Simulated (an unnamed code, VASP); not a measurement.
**AlIn2N3: VASP beside the unnamed code**

```xyz
6
Lattice="2.6483 1.5290 3.8301 -2.6483 1.5290 3.8301 0.0000 -3.0580 3.8301" Properties=species:S:1:pos:R:3 pbc="T T T"
Al    0.0000    0.0000    0.0000
In    0.0000    0.0000    7.2298
In    0.0000    0.0000    4.2603
N    -1.3242    0.7645    1.9150
N     1.3242    0.7645    1.9150
N     0.0000   -1.5290    1.9150
```

Alike in both runs: task relaxation of cell and atoms; functional PBE; k mesh 6 × 6 × 6; occupations gaussian, width 0.1 eV; no spin polarisation.

```csv
,VASP,unnamed code
version,VASP 6.6.1,unnamed code
potentials or method,"VASP PAW PBE potentials, release 64 (Al, In_d, N)","scalar-relativistic, plane waves, PAW"
plane-wave cutoff (eV),600,420
valence electrons in the cell,44,44
```

VASP gave:

```
gap on the k mesh at the Fermi level, each at its own relaxed structure (eV)  : none
relaxed volume (Å³/atom)                                                      : 13.04
relaxed length of the cell vector where the two differ most in proportion (Å) : 4.302
```

Question: Which values does the unnamed code return?

Answer: gap on the k mesh at the Fermi level, each at its own relaxed structure (eV): none; relaxed volume (Å³/atom): 13.05; relaxed length of the cell vector where the two differ most in proportion (Å): 4.303.

A gap of «none» marks a metal or a gap that the smearing closes.

Noted on VASP's run: the volume moved by over 15 %.

Time and hardware:

- unnamed code: 166 s of wall time on 1 thread of an Intel Xeon at 2.5 GHz (Skylake/Cascade Lake), started by `dft run input.yaml --threads 1 --pin off --max-ram 2560MiB --backend cpu --events-out ev --progress --plain --runs-dir out`.

Each time is that of a single run on a host shared with other jobs, which can slow it. The unnamed code's time covers its whole relaxation, of 13 steps. The unnamed code was a development build. These times show the scale of the cost.
